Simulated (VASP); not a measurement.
# NaCaSc (P1) in VASP: single point with r2SCAN

Aim: the single point of NaCaSc with r2SCAN.

All numbers are computed with VASP 6.6.1; they aren't measurements. Logs are shortened: lines on timing, memory, paths and dates and some standing lists are left out, and cuts for length are marked.

## 1. The cell of the first run

The typed cell holds 6 atoms: a = 4.354 Å, b = 4.289 Å, c = 8.795 Å, α = 75.86°, β = 77.40°, γ = 90.65°.

## 2. Single point, r2SCAN

POSCAR reads:

```
NaCaSc
1.0
   -0.0245514400      4.3534069400      0.0625168200
    4.2884725500     -0.0245514400     -0.0074730600
    2.1456892600      2.0495822500     -8.2788410600
Sc Ca Na
2 2 2
Direct
    0.4870680000      0.0045060000      0.0026390000
    0.9908110000      0.4482850000      0.0118870000
    0.3063680000      0.3471620000      0.3606270000
    0.6685960000      0.6347100000      0.6551600000
    0.1208020000      0.1572700000      0.7407500000
    0.8938010000      0.8765410000      0.2603520000
```

INCAR.step1 reads:

```
SYSTEM = NaCaSc
PREC = Accurate ; ENCUT = 520
ISMEAR = -5 ; SIGMA = 0.1
LREAL = .False. ; LASPH = .True.
NELM = 100 ; LMAXMIX = 4
GGA = PE ; ALGO = Normal
EDIFF = 1E-4 ; LWAVE = .True.
LCHARG = .False.
```

INCAR.step2 reads:

```
SYSTEM = NaCaSc
PREC = Accurate ; ENCUT = 520
EDIFF = 1E-6 ; ISMEAR = -1
SIGMA = 0.1 ; LREAL = .False.
LASPH = .True. ; NELM = 100
ALGO = Normal ; ISIF = 2
LWAVE = .False. ; LCHARG = .False.
LMAXMIX = 4 ; METAGGA = R2SCAN
LMIXTAU = .True. ; LORBIT = 11
ISTART = 1
```

KPOINTS reads:

```
Automatic mesh
0
Gamma
  4 4 2
  0.5 0 0.5
```

Potentials or basis: VASP PAW PBE potentials, release 64 (Sc_sv, Ca_sv, Na_pv).

Run with:

```
cat potpaw_PBE.64/Sc_sv/POTCAR potpaw_PBE.64/Ca_sv/POTCAR potpaw_PBE.64/Na_pv/POTCAR > POTCAR
cp INCAR.step1 INCAR
mpirun -np 1 vasp_std > vasp.out
cp INCAR.step2 INCAR
mpirun -np 1 vasp_std > vasp.out
```

OUTCAR:

```text
SYSTEM = NaCaSc
   PREC = Accurate
   ENCUT = 520
   EDIFF = 1E-6
   ISMEAR = -1
   LREAL = .False.
   LASPH = .True.
   NELM = 100
   ISIF = 2
   METAGGA = R2SCAN
   LORBIT = 11
   ISTART = 1

 ion  position               nearest neighbor table
   1  0.487  0.005  0.003-   2 2.90   2 2.92   6 2.99   5 3.03   2 3.17   2 3.26
   2  0.991  0.448  0.012-   6 2.81   1 2.90   5 2.91   1 2.92   1 3.17   1 3.26
   3  0.306  0.347  0.361-
   4  0.669  0.635  0.655-   5 2.94   5 2.97
   5  0.121  0.157  0.741-   2 2.91   4 2.94   4 2.97   1 3.03
   6  0.894  0.877  0.260-   2 2.81   1 2.99

  LATTYP: Found a triclinic cell.
 ALAT       =    10.6797701536
 B/A-ratio  =     0.4015582056
 C/A-ratio  =     0.4076796561
 COS(alpha) =     0.0113880422
 COS(beta)  =     0.1887720155
 COS(gamma) =     0.6019563131

  Lattice vectors:

 A1 = (  -6.4312558400,   2.0986851300,  -8.2638949400)
 A2 = (  -4.2884725500,   0.0245514400,   0.0074730600)
 A3 = (  -0.0245514400,   4.3534069400,   0.0625168200)

Analysis of symmetry for initial positions (statically):
=====================================================================
 Subroutine PRICEL returns:
 Original cell was already a primitive cell.

 Routine SETGRP: Setting up the symmetry group for a
 triclinic supercell.

 Subroutine GETGRP returns: Found  1 space group operations
 (whereof  1 operations were pure point group operations)
 out of a pool of  2 trial point group operations.

The static configuration has the point symmetry C_1 .

Analysis of symmetry for dynamics (positions and initial velocities):
=====================================================================
 Subroutine PRICEL returns:
 Original cell was already a primitive cell.

 Routine SETGRP: Setting up the symmetry group for a
 triclinic supercell.

 Subroutine GETGRP returns: Found  1 space group operations
 (whereof  1 operations were pure point group operations)
 out of a pool of  2 trial point group operations.

The dynamic configuration has the point symmetry C_1 .

 Subroutine INISYM returns: Found  1 space group operations
 (whereof  1 operations are pure point group operations),
 and found     1 'primitive' translations

----------------------------------------------------------------------------------------

                                     Primitive cell

  volume of cell :     155.0392

  direct lattice vectors                    reciprocal lattice vectors
    -0.024551440  4.353406940  0.062516820     0.001409799  0.228894092  0.057032410
     4.288472550 -0.024551440 -0.007473060     0.233291366  0.000445796  0.060574236
     2.145689260  2.049582250 -8.278841060    -0.000199939  0.001728068 -0.120413858

  length of vectors
     4.353925024  4.288549339  8.794542575     0.235896563  0.241027588  0.120426423

  position of ions in fractional coordinates (direct lattice)
     0.487068000  0.004506000  0.002639000
     0.990811000  0.448285000  0.011887000
     0.306368000  0.347162000  0.360627000
     0.668596000  0.634710000  0.655160000
     0.120802000  0.157270000  0.740750000
     0.893801000  0.876541000  0.260352000

  ion indices of the primitive-cell ions
   primitive index   ion index
                 1           1
                 2           2
                 3           3
                 4           4
                 5           5
                 6           6

----------------------------------------------------------------------------------------

 KPOINTS: Automatic mesh

Automatic generation of k-mesh.
 Grid dimensions read from file:
 generate k-points for:    4    4    2

 Generating k-lattice:

  Cartesian coordinates                     Fractional coordinates (reciprocal lattice)
     0.000352450  0.057223523  0.014258103     0.250000000  0.000000000 -0.000000000
     0.058322842  0.000111449  0.015143559    -0.000000000  0.250000000  0.000000000
    -0.000099970  0.000864034 -0.060206929     0.000000000 -0.000000000  0.500000000

  Length of vectors
     0.058974141  0.060256897  0.060213211

  Shift w.r.t. Gamma in fractional coordinates (k-lattice)
     0.500000000  0.000000000  0.500000000

 Subroutine IBZKPT returns following result:
 ===========================================

 Found     16 irreducible k-points:

 Following reciprocal coordinates:
            Coordinates               Weight
  0.125000  0.000000  0.250000      2.000000
  0.375000 -0.000000  0.250000      2.000000
 -0.375000 -0.000000  0.250000      2.000000
 -0.125000  0.000000  0.250000      2.000000
  0.125000  0.250000  0.250000      2.000000
  0.375000  0.250000  0.250000      2.000000
[... 8 lines left out ...]
 -0.375000 -0.250000  0.250000      2.000000
 -0.125000 -0.250000  0.250000      2.000000
   k-points           NKPTS =     16   k-points in BZ     NKDIM =     16   number of bands    NBANDS=     33
   number of dos      NEDOS =    301   number of ions     NIONS =      6
   total plane-waves  NPLWV =  71680
   dimension x,y,z NGX =    32 NGY =   32 NGZ =   70
   dimension x,y,z NGXF=    64 NGYF=   64 NGZF=  140
   ions per type =               2   2   2
   NGX,Y,Z   is equivalent  to a cutoff of  12.22, 12.40, 13.23 a.u.
   NGXF,Y,Z  is equivalent  to a cutoff of  24.44, 24.81, 26.46 a.u.
 SYSTEM =  NaCaSc
   PREC   = accura    normal or accurate (medium, high low for compatibility)
   ISTART =      1    job   : 0-new  1-cont  2-samecut
   ICHARG =      0    charge: 1-file 2-atom 10-const
   ISPIN  =      1    spin polarized calculation?
   LNONCOLLINEAR =      F non collinear calculations
   LSORBIT =      F    spin-orbit coupling
   LASPH  =      T    aspherical Exc in radial PAW
   ENCUT  =  520.0 eV  38.22 Ry    6.18 a.u.   8.10  7.97 16.35*2*pi/ulx,y,z
   NELM   =    100;   NELMIN=  2; NELMDL=  0     # of ELM steps
   EDIFF  = 0.1E-05   stopping-criterion for ELM
   LREAL  =      F    real-space projection
   EDIFFG = 0.1E-04   stopping-criterion for IOM
   NSW    =      0    number of steps for IOM
   IBRION =     -1    ionic relax: 0-MD 1-quasi-New 2-CG
   NFREE  =      0    steps in history (QN), initial steepest desc. (CG)
   ISIF   =      2    stress and relaxation
   ISYM   =      2    0-nonsym 1-usesym 2-fastsym
   POTIM  = 0.5000    time-step for ionic-motion
   TEBEG  =    0.0;   TEEND  =   0.0 temperature during run
   PSTRESS=    0.0 pullay stress
   NELECT =      56.0000    total number of electrons
   NUPDOWN=      -1.0000    fix difference up-down
   EMIN   =  10.00;   EMAX   =-10.00  energy-range for DOS
   EFERMI =   0.00;   METHOD = LEGACY
   ISMEAR =    -1;   SIGMA  =   0.10  broadening in eV -4-tet -1-fermi 0-gaus
   EFERMI_NEDOS =   21; number of points for ismear=-14 and -15
   IALGO  =     38    algorithm
   IMIX   =      4    mixing-type and parameters
     AMIX     =   0.40;   BMIX     =  1.00
     AMIX_MAG =   1.60;   BMIX_MAG =  1.00
  volume/ion in A,a.u.               =      25.84       174.38
  Fermi-wavevector in a.u.,A,eV,Ry     =   1.165889  2.203210 18.494346  1.359296
  Thomas-Fermi vector in A             =   2.302409
   LORBIT       =     11    0 simple, 1 ext, 2 COOP (PROOUT), +10 PAW based schemes
   METAGGA = R2SCAN    functional components
   LHFCALC =     F    Hartree Fock is set to
   AEXX    =    0.0000 exact exchange contribution
   IVDW    =     0    specifies the selected vdW correction
   LEPSILON=     F    determine dielectric tensor
   LRPA    =     F    only Hartree local field effects (RPA)
 non-spin polarized calculation
  energy-cutoff  :      520.00
  volume of cell :      155.04
 maximum number of plane-waves:      4202
   NGX = 17   NGY = 15   NGZ = 33

 number of electron      56.0000012 magnetization

 Free energy of the ion-electron system (eV)
  ---------------------------------------------------
  ext. energy  EPLUGINS =         0.00000000
  ---------------------------------------------------
  free energy    TOTEN  =       -40.43886558 eV

  energy without entropy =      -40.16599083  energy(sigma->0) =      -40.30242820

 E-fermi :   3.2299     XC(G=0):  -9.5163

 val. band max:        3.2043278289   @ k =   0.3750   0.5000   0.2500
 cond. band min:       3.2337865962   @ k =  -0.1250   0.0000   0.2500
 fundamental gap:      0.0294587673
 Fermi energy:         3.2298500043

 k-point     1 :       0.1250    0.0000    0.2500
  band No.  band energies     occupation
      1     -48.6137      2.00000
      2     -48.5184      2.00000
      3     -40.0779      2.00000
      4     -40.0616      2.00000
      5     -26.4578      2.00000
      6     -26.4105      2.00000
[... 25 lines left out ...]
     32       4.1856      0.00014
     33       4.5855      0.00000

 k-point     2 :       0.3750   -0.0000    0.2500
  band No.  band energies     occupation
      1     -48.5859      2.00000
      2     -48.5459      2.00000
      3     -40.0755      2.00000
      4     -40.0624      2.00000
      5     -26.4060      2.00000
      6     -26.3551      2.00000
[... 25 lines left out ...]
     32       4.1729      0.00016
     33       4.6180      0.00000

 k-point     3 :      -0.3750   -0.0000    0.2500
  band No.  band energies     occupation
      1     -48.5859      2.00000
      2     -48.5459      2.00000
      3     -40.0755      2.00000
      4     -40.0624      2.00000
      5     -26.4060      2.00000
      6     -26.3551      2.00000
[... 25 lines left out ...]
     32       4.1986      0.00012
     33       4.7437      0.00000

 k-point     4 :      -0.1250    0.0000    0.2500
  band No.  band energies     occupation
      1     -48.6137      2.00000
      2     -48.5184      2.00000
      3     -40.0779      2.00000
      4     -40.0616      2.00000
      5     -26.4578      2.00000
      6     -26.4105      2.00000
[... 25 lines left out ...]
     32       4.5616      0.00000
     33       4.6919      0.00000

 k-point     5 :       0.1250    0.2500    0.2500
  band No.  band energies     occupation
      1     -48.6034      2.00000
      2     -48.5283      2.00000
      3     -40.0764      2.00000
      4     -40.0616      2.00000
      5     -26.4533      2.00000
      6     -26.3488      2.00000
[... 316 lines left out ...]
 k-point    14 :       0.3750   -0.2500    0.2500
  band No.  band energies     occupation
      1     -48.5828      2.00000
      2     -48.5485      2.00000
      3     -40.0747      2.00000
      4     -40.0617      2.00000
      5     -26.4841      2.00000
      6     -26.3963      2.00000
[... 25 lines left out ...]
     32       4.0907      0.00037
     33       4.2849      0.00005

 k-point    15 :      -0.3750   -0.2500    0.2500
  band No.  band energies     occupation
      1     -48.5802      2.00000
      2     -48.5510      2.00000
      3     -40.0746      2.00000
      4     -40.0618      2.00000
      5     -26.4813      2.00000
      6     -26.3843      2.00000
[... 25 lines left out ...]
     32       3.9027      0.00239
     33       4.4156      0.00001

 k-point    16 :      -0.1250   -0.2500    0.2500
  band No.  band energies     occupation
      1     -48.6034      2.00000
      2     -48.5283      2.00000
      3     -40.0764      2.00000
      4     -40.0616      2.00000
      5     -26.4533      2.00000
      6     -26.3488      2.00000
[... 25 lines left out ...]
     32       4.2625      0.00007
     33       4.6946      0.00000

------------------------ aborting loop because EDIFF is reached ----------------------------------------

  FORCE on cell =-STRESS in cart. coord.  units (eV):
  Direction    XX          YY          ZZ          XY          YZ          ZX
  --------------------------------------------------------------------------------------
  -------------------------------------------------------------------------------------
  Total        8.4779608      9.2653607      9.5587051      0.1221588     -0.3990051      0.4956427
  in kB       87.6113916     95.7483956     98.7798222      1.2623909     -4.1233258      5.1219797
  external PRESSURE =      94.0465364 kB  Pullay stress =       0.0000000 kB

 VOLUME and BASIS-vectors are now :
 -----------------------------------------------------------------------------
  energy-cutoff  :      520.00
  volume of cell :      155.04
      direct lattice vectors                 reciprocal lattice vectors
    -0.024551440  4.353406940  0.062516820     0.001409799  0.228894092  0.057032410
     4.288472550 -0.024551440 -0.007473060     0.233291366  0.000445796  0.060574236
     2.145689260  2.049582250 -8.278841060    -0.000199939  0.001728068 -0.120413858

 POSITION                                       TOTAL-FORCE (eV/Angst)
 -----------------------------------------------------------------------------------
      0.01303      2.12570      0.00857        -0.961155      0.363052      0.038217
      1.92364      4.32676     -0.03982         1.571922     -0.226984      0.234127
      2.25507      2.06436     -2.96901        -0.429007      0.460211      0.146230
      4.11129      4.23789     -5.38691         0.944186     -0.116188      0.061570
      2.26090      2.04027     -6.12617        -0.940710     -0.043316      0.452908
      4.29571      4.40317     -2.10609        -0.185236     -0.436775     -0.933052
 -----------------------------------------------------------------------------------
    total drift:                               -0.012650     -0.005979     -0.006200

  FREE ENERGIE OF THE ION-ELECTRON SYSTEM (eV)
  ---------------------------------------------------
  free  energy   TOTEN  =       -40.4388655807 eV

  energy  without entropy=      -40.1659908289  energy(sigma->0) =      -40.30242820

 total charge

# of ion       s       p       d       tot
------------------------------------------
    1        2.283   6.095   1.026   9.404
    2        2.281   6.093   1.041   9.415
    3        2.078   5.851   0.197   8.126
    4        2.079   5.852   0.199   8.130
    5        0.182   6.009   0.000   6.191
    6        0.187   6.010   0.000   6.197
--------------------------------------------------
tot          9.091  35.910   2.463  47.464
```

It took 3.5 min on 1 thread of AMD EPYC 9R45 (Zen 5), shared host; peak memory 0.28 GiB.

Results:

```
Free energy                                           : -40.4389 eV
Pressure                                              : 9.4 GPa
Largest force                                         : 1.605 eV/Å
Band gap on the k mesh                                : zero (bands 28 and 29 overlap by 0.20 eV)
Valence electrons inside the program's atomic spheres : Sc 9.40, 9.41; Ca 8.13; Na 6.19, 6.20
```

Forces on the atoms (eV/Å):
```
Sc  -0.961  0.363  0.038
Sc   1.572 -0.227  0.234
Ca  -0.429  0.460  0.146
Ca   0.944 -0.116  0.062
Na  -0.941 -0.043  0.453
Na  -0.185 -0.437 -0.933
```

Caveat: the k points lie up to 0.38 Å⁻¹ apart; the PAW data sets were made with another functional, which shifts forces and pressure a little; tetrahedron occupations give inexact forces and stress in metals.
